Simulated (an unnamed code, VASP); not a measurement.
# Two plane-wave programs on SnTe5

The input INCAR:

```
ALGO     = Normal         # electronic algorithm
EDIFF    = 1E-6           # SCF threshold, eV
EDIFFG   = -0.04          # ionic threshold
ENCUT    = 600            # plane-wave cutoff, eV
GGA      = PE             # functional
IBRION   = 2              # ionic algorithm
ISIF     = 3              # what is computed and relaxed
ISMEAR   = 0              # smearing method
LASPH    = T              # aspherical terms in the spheres
LCHARG   = F              # write CHGCAR
LREAL    = F              # projectors in reciprocal space
LWAVE    = F              # write WAVECAR
NELM     = 100            # most SCF steps
NSW      = 90             # ionic steps
PREC     = Accurate       # precision mode
SIGMA    = 0.1            # smearing width, eV
```

The input KPOINTS:

```
k-points
0
Gamma
  3 3 4
```

POSCAR

```
SnTe5
1.0
    6.6395002800      0.0000000000      0.0000000000
   -3.3197501400      5.7499759100      0.0000000000
    0.0000000000      0.0000000000      6.0877263400
Sn Te
1 5
Direct
    0.0000000000      0.0000000000      0.0000000000
    0.3130345300      0.0000000000      0.5000000000
    0.6869654700      0.6869654700      0.5000000000
    0.0000000000      0.3130345300      0.5000000000
    0.3333333300      0.6666666700      0.0000000000
    0.6666666700      0.3333333300      0.0000000000
```

Input for the unnamed code:

```yaml
crystal:
  lattice:
    - [6.63950028, 0.0, 0.0]
    - [-3.31975014, 5.74997591, 0.0]
    - [0.0, 0.0, 6.08772634]
  atoms:
    - { symbol: Sn, position: [0.0, 0.0, 0.0] }
    - { symbol: Te, position: [0.31303453, 0.0, 0.5] }
    - { symbol: Te, position: [0.68696547, 0.68696547, 0.5] }
    - { symbol: Te, position: [0.0, 0.31303453, 0.5] }
    - { symbol: Te, position: [0.33333333, 0.66666667, 0.0] }
    - { symbol: Te, position: [0.66666667, 0.33333333, 0.0] }
basis:
  ecutwfc: 420
kpoints:
  mp_grid: { grid: [3, 3, 4] }
hamiltonian:
  xc: pbe
scf:
  occupations: { method: gaussian, width: 0.1 }
  lower_state_search: "off"
output:
  forces: true
  stress: true
  eigenvalues: true
relax:
  adjacent_minimum: "off"
  f_tol: 0.04
  max_steps: 70
  cell: { stress_tol: 0.4 }
```

Change from the starting cell: species swapped into the Mg5Pd type (P-62m, No. 189).

Alike in both runs: task relaxation of cell and atoms; functional PBE; k mesh 3 × 3 × 4; occupations gaussian, width 0.1 eV; no spin polarisation.

```csv
,VASP,unnamed code
version,VASP 6.6.1,unnamed code
potentials or method,"VASP PAW PBE potentials, release 64 (Sn_d, Te), cutoff 600 eV","scalar-relativistic, plane waves, PAW"
valence electrons in the cell,44,94
```

VASP gave:

| Item | Value |
| --- | --- |
| gap on the k mesh at the Fermi level, each at its own relaxed structure (eV) | none |
| relaxed volume (Å³/atom) | 30.82 |
| relaxed length of the cell vector where the two differ most in proportion (Å) | 4.569 |

Question: What did the unnamed code give for the same quantities?

Answer: gap on the k mesh at the Fermi level, each at its own relaxed structure (eV): none; relaxed volume (Å³/atom): 31.09; relaxed length of the cell vector where the two differ most in proportion (Å): 4.510.

A gap of «none» marks a metal or a gap that the smearing closes. VASP's potentials hold 44 valence electrons a cell and the unnamed code's 94, so a difference there can come from the potentials and not from the codes.

The k mesh is coarse, so the values compare programs but aren't converged. Neither program's run includes spin-orbit coupling. Noted on VASP's run: the volume moved by over 15 %.

Run times:

|  | unnamed code | VASP |
| --- | --- | --- |
| wall time | 155 s | not given |
| run on | 1 thread | 1 core |
| processor | Intel Xeon at 2.7 GHz | Intel Xeon 8259CL |
| launch command | `dft run input.yaml --threads 1 --pin off --max-ram 2560MiB --backend cpu --events-out ev --progress --plain --runs-dir out` | `mpirun -np 1 vasp_std > vasp.out` |

Each time is that of a single run on a shared host, so it is rough. The unnamed code's time covers its whole relaxation, of 10 steps. The unnamed code was a development build.
